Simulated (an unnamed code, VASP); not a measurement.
Cr in VASP and in the unnamed code

The input INCAR:

```
SYSTEM = Cr
PREC = Accurate
ENCUT = 500
EDIFF = 1E-6
ISMEAR = -1
SIGMA = 0.05
LREAL = .FALSE.
LASPH = .TRUE.
NELM = 200
ALGO = Normal
ISIF = 2
LWAVE = .FALSE.
LCHARG = .TRUE.
ISPIN = 2
MAGMOM = 1.011 -1.011
LORBIT = 11
LMAXMIX = 4
GGA = PE
LELF = .TRUE.
LVHAR = .TRUE.
NBANDS = 23
GGA_COMPAT = .FALSE.
```

KPOINTS

```
Automatic mesh
0
G
  12 12 12
  0 0 0
```

File POSCAR:

```
Cr
1.0
    2.9750406090      0.0000000000      0.0000000000
    0.0000000000      2.9750406090      0.0000000000
    0.0000000000      0.0000000000      2.9770641848
Cr
2
Direct
    1.0000000000      0.0000000000      0.0000000000
    0.5000000000      0.5000000000      0.5000000000
```

Input for the unnamed code:

```yaml
crystal:
  lattice:
    - [2.975040609, 0.0, 0.0]
    - [0.0, 2.975040609, 0.0]
    - [0.0, 0.0, 2.9770641848]
  atoms:
    - { symbol: Cr, position: [1.0, 0.0, 0.0], spin: 1.011 }
    - { symbol: Cr, position: [0.5, 0.5, 0.5], spin: -1.011 }
hamiltonian:
  xc: pbe
  pseudopotentials:
    kind: paw
    paw:
      Cr: "pseudopotentials/Cr.paw"
basis:
  ecutwfc: 420
  fft_grid_basis: typed
kpoints:
  mp_grid: { grid: [12, 12, 12], shift: [0, 0, 0] }
magnetization:
  spin_polarized: true
scf:
  occupations: { method: fermi_dirac, width: 0.05 }
  lower_state_search: "off"
output:
  stress: true
```

Alike in both runs: task single point; functional PBE; k mesh 12 × 12 × 12; occupations fermi-dirac, width 0.05 eV; collinear spin.

|  | VASP | unnamed code |
| --- | --- | --- |
| version | VASP 6.6.1 | unnamed code |
| potentials or method | VASP PAW PBE potentials, release 64 (Cr_pv) | plane waves (420 eV) with PAW, scalar-relativistic |
| plane-wave cutoff (eV) | 500 | 420 |
| valence electrons in the cell | 24 | 28 |

|  | VASP | unnamed code | unnamed code less VASP |
| --- | --- | --- | --- |
| pressure (GPa) | -13.7 | -13.9 | -0.24 |
| traceless stress, the component that is largest in VASP (GPa) | -0.13 | -0.13 | -0.001 |
| net moment per atom (μB) | 0.00 | 0.00 | 0.000 |
| size of the moment on the site where the two differ most (μB) | 1.86 | 1.75 | -0.116 |

Site moments also hang on the region over which each program counts them. VASP's potentials hold 24 valence electrons a cell and the unnamed code's 28, so a difference there can come from the potentials and not from the codes.

Time and hardware:

- unnamed code: 16 s of wall time on 1 thread of an Intel Xeon Platinum 8259CL (Skylake/Cascade Lake), started by `dft run input.yaml --threads 1 --pin off --max-ram 3584MiB --backend cpu --events-out ev --progress --plain --runs-dir out`.

Each time is that of a single run on a shared host, so it is rough. A run may also have computed things that aren't shown. The unnamed code was a development build. These times show the scale of the cost.
